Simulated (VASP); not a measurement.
Here is a VASP 6.6.1 calculation.

Contents of INCAR:

```
SYSTEM = MgO
PREC     = Accurate       ! precision mode
ENCUT    = 840            ! plane-wave cutoff, eV
EDIFF    = 1E-6           ! SCF threshold, eV
ISMEAR   = -1             ! smearing method
SIGMA    = 5E-4           ! smearing width, eV
LREAL    = .FALSE.        ! projectors in reciprocal space
LASPH    = .TRUE.         ! aspherical terms in the spheres
NELM     = 120            ! most SCF steps
ALGO     = Normal         ! electronic algorithm
ISIF     = 2              ! what is computed and relaxed
LWAVE    = .FALSE.        ! write WAVECAR
LCHARG   = .FALSE.        ! write CHGCAR
GGA      = PE             ! functional
NBANDS   = 15             ! bands
GGA_COMPAT= .FALSE.
```

KPOINTS

```
regular mesh
0
G
  9 9 9
  0 0 0
```

File POSCAR:

```
MgO
1.0
    0.0000000000      2.1410000000      2.1410000000
    2.1410000000      0.0000000000      2.1410000000
    2.1410000000      2.1410000000      0.0000000000
Mg O
1 1
Direct
    0.0000000000      0.0000000000      0.0000000000
    0.5000000000      0.5000000000      0.5000000000
```

Potentials or basis: VASP PAW PBE potentials, release 64 (Mg_sv, O).

Run with:

```sh
$ cat potpaw_PBE.64/Mg_sv/POTCAR potpaw_PBE.64/O/POTCAR > POTCAR
$ mpirun -np 1 vasp_std > vasp.out
```

Problem. Estimate the pressure.

Solution. -2.8 GPa.

Problem. Predict the band gap on the k mesh.

Solution. 4.28 eV.

PBE gaps usually lie below the measured ones, often by a third to a half.

Timing: the PBE single point behind this (2 atoms in its input) took 18 s (wall time) on one MPI rank of AMD EPYC 7R13 (Zen 3). The host was shared, so the time is rough.
